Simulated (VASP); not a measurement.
# Ge (Fd-3m) in VASP: a series of runs

The runs below take Ge through elastic constants, with LDA.

Everything below comes from runs of VASP 6.6.1. Logs are shortened: lines on timing, memory, paths and dates and some standing lists are left out, and cuts for length are marked.

## Step 1: The cell of the first run

The structure is cubic, space group Fd-3m (No. 227). Conventional cell: a = 5.424 Å, b = 5.424 Å, c = 5.424 Å, α = 90.00°, β = 90.00°, γ = 90.00°. Within 3.1 Å of Ge (site symmetry -43m) lie 4 Ge at 2.35 Å.

## Step 2: Elastic constants, LDA

INCAR reads:

```
SYSTEM = Ge
ALGO = Normal ; EDIFF = 1E-8
ENCUT = 600 ; GGA = CA
IBRION = 6 ; ISIF = 3
ISMEAR = -1 ; LASPH = .TRUE.
LCHARG = .TRUE. ; LREAL = .FALSE.
LWAVE = .FALSE. ; NELM = 80
NFREE = 2 ; NSW = 1
POTIM = 0.015 ; PREC = Accurate
SIGMA = 0.1
```

KPOINTS reads:

```
k-points
0
G
  14 14 14
  0 0 0
```

POSCAR reads:

```
Ge
1.0
    0.0000000000      2.7119104174      2.7119104174
    2.7119104174      0.0000000000      2.7119104174
    2.7119104174      2.7119104174      0.0000000000
Ge
2
Direct
    0.5000000000      0.5000000000      0.5000000000
    0.7500000000      0.7500000000      0.7500000000
```

Potentials or basis: VASP PAW LDA potentials, release 64 (Ge_d).

Run with:

```bash
cat potpaw_LDA.64/Ge_d/POTCAR > POTCAR
mpirun -np 1 vasp_std > vasp.out
```

OUTCAR:

```text
SYSTEM = Ge
   EDIFF = 1E-8
   ENCUT = 600
   GGA = CA
   IBRION = 6
   ISIF = 3
   ISMEAR = -1
   LASPH = .TRUE.
   LREAL = .FALSE.
   NELM = 80
   NFREE = 2
   NSW = 1
   POTIM = 0.015
   PREC = Accurate

 ion  position               nearest neighbor table
   1  0.500  0.500  0.500-   2 2.35   2 2.35   2 2.35   2 2.35
   2  0.750  0.750  0.750-   1 2.35   1 2.35   1 2.35   1 2.35

  LATTYP: Found a face centered cubic cell.
 ALAT       =     5.4238208348

  Lattice vectors:

 A1 = (   0.0000000000,   2.7119104174,   2.7119104174)
 A2 = (   2.7119104174,   0.0000000000,   2.7119104174)
 A3 = (   2.7119104174,   2.7119104174,   0.0000000000)

Analysis of symmetry for initial positions (statically):
=====================================================================
 Subroutine PRICEL returns:
 Original cell was already a primitive cell.

 Routine SETGRP: Setting up the symmetry group for a
 face centered cubic supercell.

 Subroutine GETGRP returns: Found 48 space group operations
 (whereof 24 operations were pure point group operations)
 out of a pool of 48 trial point group operations.

The static configuration has the point symmetry T_d .
 The point group associated with its full space group is O_h .

Analysis of symmetry for dynamics (positions and initial velocities):
=====================================================================
 Subroutine PRICEL returns:
 Original cell was already a primitive cell.

 Routine SETGRP: Setting up the symmetry group for a
 face centered cubic supercell.

 Subroutine GETGRP returns: Found 48 space group operations
 (whereof 24 operations were pure point group operations)
 out of a pool of 48 trial point group operations.

The dynamic configuration has the point symmetry T_d .
 The point group associated with its full space group is O_h .

 Subroutine INISYM returns: Found 48 space group operations
 (whereof 24 operations are pure point group operations),
 and found     1 'primitive' translations

----------------------------------------------------------------------------------------

                                     Primitive cell

  volume of cell :      39.8893

  direct lattice vectors                    reciprocal lattice vectors
     0.000000000  2.711910417  2.711910417    -0.184371872  0.184371872  0.184371872
     2.711910417  0.000000000  2.711910417     0.184371872 -0.184371872  0.184371872
     2.711910417  2.711910417  0.000000000     0.184371872  0.184371872 -0.184371872

  length of vectors
     3.835220492  3.835220492  3.835220492     0.319341450  0.319341450  0.319341450

  position of ions in fractional coordinates (direct lattice)
     0.500000000  0.500000000  0.500000000
     0.750000000  0.750000000  0.750000000

  ion indices of the primitive-cell ions
   primitive index   ion index
                 1           1
                 2           2

----------------------------------------------------------------------------------------

 KPOINTS: k-points

Automatic generation of k-mesh.
 Grid dimensions read from file:
 generate k-points for:   14   14   14

 Generating k-lattice:

  Cartesian coordinates                     Fractional coordinates (reciprocal lattice)
    -0.013169419  0.013169419  0.013169419     0.071428571  0.000000000  0.000000000
     0.013169419 -0.013169419  0.013169419     0.000000000  0.071428571  0.000000000
     0.013169419  0.013169419 -0.013169419     0.000000000  0.000000000  0.071428571

  Length of vectors
     0.022810104  0.022810104  0.022810104

  Shift w.r.t. Gamma in fractional coordinates (k-lattice)
     0.000000000  0.000000000  0.000000000

 Subroutine IBZKPT returns following result:
 ===========================================

 Found    104 irreducible k-points:

 Following reciprocal coordinates:
            Coordinates               Weight
[... 49 lines left out ...]
   ISIF   =      3    stress and relaxation
   ISYM   =      2    0-nonsym 1-usesym 2-fastsym
   POTIM  = 0.0150    time-step for ionic-motion
   TEBEG  =    0.0;   TEEND  =   0.0 temperature during run
   PSTRESS=    0.0 pullay stress
   NELECT =      28.0000    total number of electrons
   NUPDOWN=      -1.0000    fix difference up-down
   EMIN   =  10.00;   EMAX   =-10.00  energy-range for DOS
   EFERMI =   0.00;   METHOD = LEGACY
   ISMEAR =    -1;   SIGMA  =   0.10  broadening in eV -4-tet -1-fermi 0-gaus
   EFERMI_NEDOS =   21; number of points for ismear=-14 and -15
   IALGO  =     38    algorithm
   IMIX   =      4    mixing-type and parameters
     AMIX     =   0.40;   BMIX     =  1.00
     AMIX_MAG =   1.60;   BMIX_MAG =  1.00
  volume/ion in A,a.u.               =      19.94       134.59
  Fermi-wavevector in a.u.,A,eV,Ry     =   1.454930  2.749419 28.801112  2.116822
  Thomas-Fermi vector in A             =   2.572024
   LORBIT       =      0    0 simple, 1 ext, 2 COOP (PROOUT), +10 PAW based schemes
   GGA     = CA    functional components
   LHFCALC =     F    Hartree Fock is set to
   AEXX    =    0.0000 exact exchange contribution
   IVDW    =     0    specifies the selected vdW correction
   LEPSILON=     F    determine dielectric tensor
   LRPA    =     F    only Hartree local field effects (RPA)
 finite differences with symmetry
 non-spin polarized calculation
  energy-cutoff  :      600.00
  volume of cell :       39.89
 maximum number of plane-waves:      1363
   NGX = 15   NGY = 15   NGZ = 15

--------------------------------------- Ionic step        1  -------------------------------------------

 number of electron      28.0000020 magnetization

 Free energy of the ion-electron system (eV)
  ---------------------------------------------------
  ext. energy  EPLUGINS =         0.00000000
  ---------------------------------------------------
  free energy    TOTEN  =       -10.25835452 eV

  energy without entropy =      -10.25668810  energy(sigma->0) =      -10.25752131

------------------------ aborting loop because EDIFF is reached ----------------------------------------

  FORCE on cell =-STRESS in cart. coord.  units (eV):
  Direction    XX          YY          ZZ          XY          YZ          ZX
  --------------------------------------------------------------------------------------
  -------------------------------------------------------------------------------------
  Total        2.5575611      2.5575611      2.5575611     -0.0000000      0.0000000     -0.0000000
  in kB      102.7260491    102.7260491    102.7260491     -0.0000000      0.0000000     -0.0000000
  external PRESSURE =     102.7260491 kB  Pullay stress =       0.0000000 kB
[... 89 lines left out ...]
  FREE ENERGIE OF THE ION-ELECTRON SYSTEM (eV)
  ---------------------------------------------------
  free  energy   TOTEN  =       -10.2152491747 eV

  energy  without entropy=      -10.2134123479  energy(sigma->0) =      -10.21433076

[... ionic steps 4 to 12 ...]

--------------------------------------- Ionic step       13  -------------------------------------------

 number of electron      28.0000017 magnetization

------------------------ aborting loop because EDIFF is reached ----------------------------------------
[... 67 lines left out ...]
--------------------------------------- Ionic step       15  -------------------------------------------

 number of electron      28.0000015 magnetization

 Free energy of the ion-electron system (eV)
  ---------------------------------------------------
  ext. energy  EPLUGINS =         0.00000000
  ---------------------------------------------------
  free energy    TOTEN  =       -10.25673327 eV

  energy without entropy =      -10.25502161  energy(sigma->0) =      -10.25587744

 E-fermi :   6.1689     XC(G=0): -10.9010

 val. band max:        6.1233056884   @ k =   0.0000   0.0000   0.0000
 cond. band min:       6.3446361290   @ k =   0.0000   0.4286   0.4286
 fundamental gap:      0.2213304406
 Fermi energy:         6.1688884036

 k-point     1 :       0.0000    0.0000    0.0000
  band No.  band energies     occupation
      1     -19.1255      2.00000
      2     -19.1209      2.00000
      3     -19.1158      2.00000
      4     -19.0732      2.00000
      5     -19.0730      2.00000
      6     -18.7849      2.00000
[... 481 lines left out ...]
      5     -19.0003      2.00000
      6     -18.8706      2.00000
[... 10 lines left out ...]
     17      11.0563      0.00000
     18      11.2489      0.00000

 [... further k-points ...]

------------------------ aborting loop because EDIFF is reached ----------------------------------------

  FORCE on cell =-STRESS in cart. coord.  units (eV):
  Direction    XX          YY          ZZ          XY          YZ          ZX
  --------------------------------------------------------------------------------------
  -------------------------------------------------------------------------------------
  Total        2.5526203      2.5567675      2.5567675      0.0000000     -0.2015956      0.0000000
  in kB      102.5275990    102.6941740    102.6941740      0.0000000     -8.0972159      0.0000000
  external PRESSURE =     102.6386490 kB  Pullay stress =       0.0000000 kB
[... 17 lines left out ...]
  FREE ENERGIE OF THE ION-ELECTRON SYSTEM (eV)
  ---------------------------------------------------
  free  energy   TOTEN  =       -10.2567332692 eV

  energy  without entropy=      -10.2550216068  energy(sigma->0) =      -10.25587744

 INTERNAL STRAIN TENSORS FROM STRAINED CELLS
 ============================================

 INTERNAL STRAIN TENSOR FOR ION    1 for displacements in x,y,z  (eV/Angst):
          X           Y           Z          XY          YZ          ZX
  --------------------------------------------------------------------------------
  x    -0.00000    -0.00000    -0.00000    -0.00000    13.44205     0.00000
  y     0.00000     0.00000    -0.00000    -0.00000     0.00000    13.44107
  z     0.00000    -0.00000    -0.00000    13.44059     0.00000     0.00000

 INTERNAL STRAIN TENSORS FROM DISPLACED ATOMS
 ============================================

 INTERNAL STRAIN TENSOR FOR ION    1 for displacements in x,y,z  (eV/Angst):
          X           Y           Z          XY          YZ          ZX
  --------------------------------------------------------------------------------
  x     0.00000    -0.00000    -0.00000     0.00000    13.43754     0.00000
  y    -0.00000     0.00000    -0.00000     0.00000     0.00000    13.43754
  z    -0.00000    -0.00000     0.00000    13.43754     0.00000     0.00000

 INTERNAL STRAIN TENSOR FOR ION    2 for displacements in x,y,z  (eV/Angst):
          X           Y           Z          XY          YZ          ZX
  --------------------------------------------------------------------------------
  x    -0.00000     0.00000     0.00000     0.00000   -13.43754     0.00000
  y     0.00000    -0.00000     0.00000     0.00000     0.00000   -13.43754
  z     0.00000     0.00000    -0.00000   -13.43754     0.00000     0.00000

 Eigenvectors and eigenvalues of the dynamical matrix
 ----------------------------------------------------

   1 f  =    9.835096 THz    61.795732 2PiTHz  328.063494 cm-1    40.674671 meV
             X         Y         Z           dx          dy          dz
      2.711910  2.711910  2.711910     0.000000   -0.707107    0.000000
      4.067866  4.067866  4.067866     0.000000    0.707107    0.000000
[... 21 lines left out ...]
   6 f  =    0.000000 THz     0.000000 2PiTHz    0.000000 cm-1     0.000000 meV
             X         Y         Z           dx          dy          dz
      2.711910  2.711910  2.711910     0.000000    0.000000    0.707107
      4.067866  4.067866  4.067866     0.000000    0.000000    0.707107

--------------------------------------------------------------------------------------------------------

 ELASTIC MODULI CONTR FROM IONIC RELAXATION (kBar)
 Direction    XX          YY          ZZ          XY          YZ          ZX
 --------------------------------------------------------------------------------
 XX          -0.0000      0.0000      0.0000      0.0000     -0.0000      0.0000
 YY           0.0000     -0.0000      0.0000      0.0000      0.0000     -0.0000
 ZZ           0.0000      0.0000     -0.0000     -0.0000      0.0000      0.0000
 XY           0.0000      0.0000     -0.0000   -504.7452      0.0000      0.0000
 YZ          -0.0000      0.0000      0.0000      0.0000   -504.7452      0.0000
 ZX           0.0000     -0.0000      0.0000      0.0000      0.0000   -504.7452
 --------------------------------------------------------------------------------

 TOTAL ELASTIC MODULI (kBar)
 Direction    XX          YY          ZZ          XY          YZ          ZX
 --------------------------------------------------------------------------------
 XX        1574.0858    823.4464    823.4464      0.0000     -0.0000      0.0000
 YY         823.4464   1574.0858    823.4464      0.0000      0.0000     -0.0000
 ZZ         823.4464    823.4464   1574.0858     -0.0000      0.0000      0.0000
 XY           0.0000      0.0000     -0.0000    706.9512     -0.0000      0.0000
 YZ          -0.0000      0.0000      0.0000     -0.0000    706.9512      0.0000
 ZX           0.0000     -0.0000      0.0000      0.0000      0.0000    706.9512
 --------------------------------------------------------------------------------
```

Run time: 73 min. Hardware: 1 thread of Oxide Virtual Turin-like, shared host; peak memory 0.9 GiB.

Results:

- Elastic constants C11, C12, C44: 168, 93, 71 GPa
- Voigt bulk modulus: 118 GPa
- Highest phonon frequency at Γ: 328 cm⁻¹

Phonon frequencies in cm⁻¹ (negative: imaginary):
| q point | frequencies |
| --- | --- |
| (0.000, 0.000, 0.000) | 0 0 0 328 328 328 |

Elastic tensor in Voigt notation (GPa, in the Cartesian axes of the cell as first typed):
```
168  93  93   0   0   0
 93 168  93   0   0   0
 93  93 168   0   0   0
  0   0   0  71   0   0
  0   0   0   0  71   0
  0   0   0   0   0  71
```

Clamped-ion elastic tensor (GPa):
```
168  93  93   0   0   0
 93 168  93   0   0   0
 93  93 168   0   0   0
  0   0   0 121   0   0
  0   0   0   0 121   0
  0   0   0   0   0 121
```

Note on the elastic constants: the cell is under a pressure of 10.3 GPa, the mean of the first three numbers on the first "in kB" line of OUTCAR. By the convention of its IBRION = 6 tables, VASP leaves the pressure out of the nine constants of the upper-left block (C11, C12, …, C33). The slopes of stress against strain, which give the moduli and decide stability, include it. So 10.3 GPa was added to those nine, and the others, such as C44, are unchanged. That makes C11 168 GPa in place of 157, and the Voigt bulk modulus 118 GPa in place of 107. The table in the OUTCAR excerpt is as VASP printed it.

Caveat: the cell is under stress, which shifts elastic constants.

## Step 3: Elastic constants, LDA

This run uses another cell than the first one, of 21.64 Å³/atom.

INCAR reads:

```
PREC = Accurate
ENCUT = 600
EDIFF = 1E-8
ISMEAR = -1
SIGMA = 0.1
LREAL = False
LASPH = True
NELM = 80
ALGO = Normal
ISIF = 3
LWAVE = False
LCHARG = True
NBANDS = 21
IBRION = 6
NFREE = 2
POTIM = 0.015
NSW = 1
```

KPOINTS reads:

```
regular mesh
0
Gamma
  14 14 14
```

POSCAR reads:

```
Ge
1.0
    0.0000000000      2.7866622324      2.7866622324
    2.7866622324      0.0000000000      2.7866622324
    2.7866622324      2.7866622324      0.0000000000
Ge
2
Direct
    0.5000000000      0.5000000000      0.5000000000
    0.7500000000      0.7500000000      0.7500000000
```

Potentials or basis: VASP PAW LDA potentials, release 64 (Ge_d).

Run with:

```bash
cat potpaw_LDA.64/Ge_d/POTCAR > POTCAR
mpirun -np 1 vasp_std > vasp.out
```

Wall time 75 min (1 thread of Oxide Virtual Turin-like, shared host); peak memory 1.1 GiB.

The run converged. Its results:

```yaml
Elastic_constants_C11_C12_C44: 131, 57, 63 GPa
Voigt_bulk_modulus: 82 GPa
Highest_phonon_frequency_at_Γ: 299 cm⁻¹
```

Phonon frequencies in cm⁻¹ (negative: imaginary):
```csv
q point,frequencies
"(0.000, 0.000, 0.000)",0 0 0 299 299 299
```

Elastic tensor in Voigt notation (GPa, in the Cartesian axes of the cell as first typed):
```
131  57  57   0   0   0
 57 131  57   0   0   0
 57  57 131   0   0   0
  0   0   0  63   0   0
  0   0   0   0  63   0
  0   0   0   0   0  63
```

Clamped-ion elastic tensor (GPa):
```
131  57  57   0   0   0
 57 131  57   0   0   0
 57  57 131   0   0   0
  0   0   0  93   0   0
  0   0   0   0  93   0
  0   0   0   0   0  93
```

Note on the elastic constants: here the cell is under a pressure of 2.2 GPa, so 2.2 GPa was added to the nine constants of the upper-left block (C11, C12, …, C33). That makes C11 131 GPa in place of 129, and the Voigt bulk modulus 82 GPa in place of 79.

Caveat: the cell is under stress, which shifts elastic constants.
